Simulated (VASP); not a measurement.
Write the native input for VASP 6.6.1 that does the following.

```
Task                   : single point
Functional             : PBE
Potentials or basis    : VASP PAW PBE potentials, release 64 (Mo_sv, S)
Cutoff                 : 500 eV
k mesh                 : 12 × 12 × 3
Occupations            : fermi-dirac, width 0.01 eV
Spin                   : collinear spin
Starting moments       : [2.0, 2.0, 0.0, 0.0, 0.0, 0.0] μB
Dipole correction      : no
Further INCAR settings : ALGO = Normal; EDIFF = 1e-06; NBANDS = 39
```

The structure of MoS2 lies in POSCAR:

```
MoS2
1.0
    3.1400000000      0.0000000000      0.0000000000
   -1.5700000000      2.7193197679      0.0000000000
    0.0000000000      0.0000000000     12.5300000000
Mo S
2 4
Direct
    0.3333333333      0.6666666667      0.2500000000
    0.6666666667      0.3333333333      0.7500000000
    0.3333333333      0.6666666667      0.6244605281
    0.6666666667      0.3333333333      0.1244605281
    0.3333333333      0.6666666667      0.8755394719
    0.6666666667      0.3333333333      0.3755394719
```

These files were run (other wordings do the same):

INCAR

```
SYSTEM = MoS2
PREC = Accurate
ENCUT = 500
EDIFF = 1E-6
ISMEAR = -1
SIGMA = 0.01
LREAL = .False.
LASPH = .True.
NELM = 200
ALGO = Normal
ISIF = 2
LWAVE = .False.
LCHARG = .False.
ISPIN = 2
MAGMOM = 2 2 0 0 0 0
LORBIT = 11
LMAXMIX = 4
GGA = PE
NBANDS = 39
GGA_COMPAT = .False.
```

KPOINTS

```
Automatic mesh
0
Gamma
  12 12 3
  0 0 0
```

Potentials or basis: VASP PAW PBE potentials, release 64 (Mo_sv, S).

Launch:

```sh
$ cat potpaw_PBE.64/Mo_sv/POTCAR potpaw_PBE.64/S/POTCAR > POTCAR
$ mpirun -np 1 vasp_std > vasp.out
```

It gave:

```
Pressure                                              : 3.6 GPa
Largest force                                         : 0.013 eV/Å
Band gap on the k mesh                                : 1.01 eV (least direct gap 1.77 eV)
Net moment                                            : 0.00 μB per cell
Valence electrons inside the program's atomic spheres : Mo 12.48; S 3.71
```

Caveat: the cell stands under pressure; this functional lacks dispersion, which binds layers or chains, so the pressure and a relaxed spacing across them are unreliable.

Run time: 5.6 min on 1 thread of AMD EPYC 7R43 64-Core Processor (Zen 3) (shared host), peak memory 0.35 GiB.
